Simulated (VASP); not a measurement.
Write the native input for VASP 6.6.1 that does the following.

```yaml
Task: single point
Functional: PBE
Potentials_or_basis: VASP PAW PBE potentials, release 64 (Pb_d, Se)
Cutoff: 500 eV
k_mesh: 5 × 5 × 5
Occupations: fermi-dirac, width 0.02 eV
Spin: no spin polarisation
Dipole_correction: no
Further_INCAR_settings: ALGO = Normal; EDIFF = 1e-06; NBANDS = 20
```

The structure of PbSe2 lies in POSCAR:

```
PbSe2
1.0
    0.0000000000      3.5363334653      3.5363334653
    3.5363334653      0.0000000000      3.5363334653
    3.5363334653      3.5363334653      0.0000000000
Pb Se
1 2
Direct
    0.0000000000      0.0000000000      0.0000000000
    0.2500000000      0.2500000000      0.2500000000
    0.7500000000      0.7500000000      0.7500000000
```

These files were run (other wordings do the same):

INCAR

```
SYSTEM = PbSe2
  ALGO = Normal
  EDIFF = 1E-6
  ENCUT = 500
  GGA = PE
  GGA_COMPAT = .False.
  ISIF = 2
  ISMEAR = -1
  LASPH = .True.
  LCHARG = .False.
  LREAL = .False.
  LWAVE = .False.
  NBANDS = 20
  NELM = 120
  PREC = Accurate
  SIGMA = 0.02
```

KPOINTS

```
k-points
0
Gamma
  5 5 5
  0 0 0
```

Potentials or basis: VASP PAW PBE potentials, release 64 (Pb_d, Se).

The run is started by

```sh
$ cat potpaw_PBE.64/Pb_d/POTCAR potpaw_PBE.64/Se/POTCAR > POTCAR
$ mpirun -np 1 vasp_std > vasp.out
```

It gave:

```json
{
 "Pressure": "1.0 GPa"
}
```

Caveat: the structure was generated, so it needn't be the stable form of PbSe2.

It took 20 s on 1 thread of Intel Xeon 8481C (shared host), peak memory 0.21 GiB.
